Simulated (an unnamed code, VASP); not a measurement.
## Se in VASP and in the unnamed code

```
CELL_PARAMETERS angstrom
4.06696 0.00000 0.00000
-2.03348 3.52209 0.00000
0.00000 0.00000 5.12876
ATOMIC_POSITIONS crystal
Se 0.24736 0.00000 0.33333
Se 0.00000 0.24736 0.66667
Se 0.75264 0.75264 0.00000
```

Alike in both runs: functional PBE; dispersion D3(BJ); k mesh 9 × 9 × 6; occupations gaussian, width 0.02 eV; no spin polarisation.

The unnamed code relaxed the structure, and its values are those at the end. VASP's run is a single point on that final structure, the one shown.

```csv
,VASP,unnamed code
version,VASP 6.6.1,unnamed code
potentials or method,"VASP PAW PBE potentials, release 64 (Se)","scalar-relativistic, plane waves, PAW"
plane-wave cutoff (eV),520,420
valence electrons in the cell,18,48
```

|  | VASP | unnamed code | unnamed code less VASP |
| --- | --- | --- | --- |
| gap on the k mesh at the Fermi level (eV) | 0.52 | 0.53 | +0.008 |
| least direct gap on the mesh (eV) | 0.52 | 0.53 | +0.008 |
| pressure (GPa) | 0.1 | 0.0 | -0.11 |
| rms of the force components (eV/Å) | 0.012 | 0.000 | -0.0116 |

VASP's potentials hold 18 valence electrons a cell and the unnamed code's 48, so a difference there can come from the potentials and not from the codes.

Cost of the runs:

- unnamed code: 72 s of wall time on 2 threads of an Intel Xeon at 2.6 GHz (Ice Lake), started by `dft run input.yaml --threads 2 --pin off --max-ram 6144MiB --backend cpu --events-out ev --progress --plain --runs-dir out`.

Each run was timed once on a host shared with other jobs, which can slow it. The unnamed code's time covers its whole relaxation, of 8 steps. The unnamed code was a development build.
